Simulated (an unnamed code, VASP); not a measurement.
## MoS2: VASP beside the unnamed code

```
S Mo
1.0
     3.12007    0.00000    0.00000
    -1.56004    2.70206    0.00000
     0.00000    0.00000   24.83308
S Mo
2 1
Direct
  0.66667 0.33333 0.55985
  0.66667 0.33333 0.68863
  0.33333 0.66667 0.62649
```

Alike in both runs: task single point; functional LDA; k mesh 12 × 12 × 1; occupations gaussian, width 0.04 eV; no spin polarisation.

|  | VASP | unnamed code |
| --- | --- | --- |
| version | VASP 6.6.1 | unnamed code |
| potentials or method | VASP PAW LDA potentials, release 64 (S, Mo_sv), cutoff 400 eV | scalar-relativistic, plane waves, PAW |
| valence electrons in the cell | 26 | 26 |

|  | VASP | unnamed code | unnamed code less VASP |
| --- | --- | --- | --- |
| gap on the k mesh at the Fermi level (eV) | 1.74 | 1.74 | -0.003 |
| least direct gap on the mesh (eV) | 1.94 | 1.94 | -0.007 |
| rms of the force components (eV/Å) | 0.755 | 0.758 | +0.0033 |

The unnamed code warns that its potentials were made for another functional, while VASP's fit it. LDA's correlation is that of Perdew and Zunger in VASP and of Perdew and Wang (1992) in the unnamed code. The unnamed code's warnings: xc potential rough in thin density.

Cost of the runs:

- unnamed code: 3.1 s of wall time on 4 threads of an Intel Xeon Platinum 8259CL (Skylake/Cascade Lake), started by `dft run input.yaml --threads 4 --pin off --max-ram 10240MiB --backend cpu --events-out ev --progress --plain --runs-dir out`.

Each run was timed once on a host shared with other jobs, which can slow it. A time includes anything else that the run computed. The unnamed code was a development build.
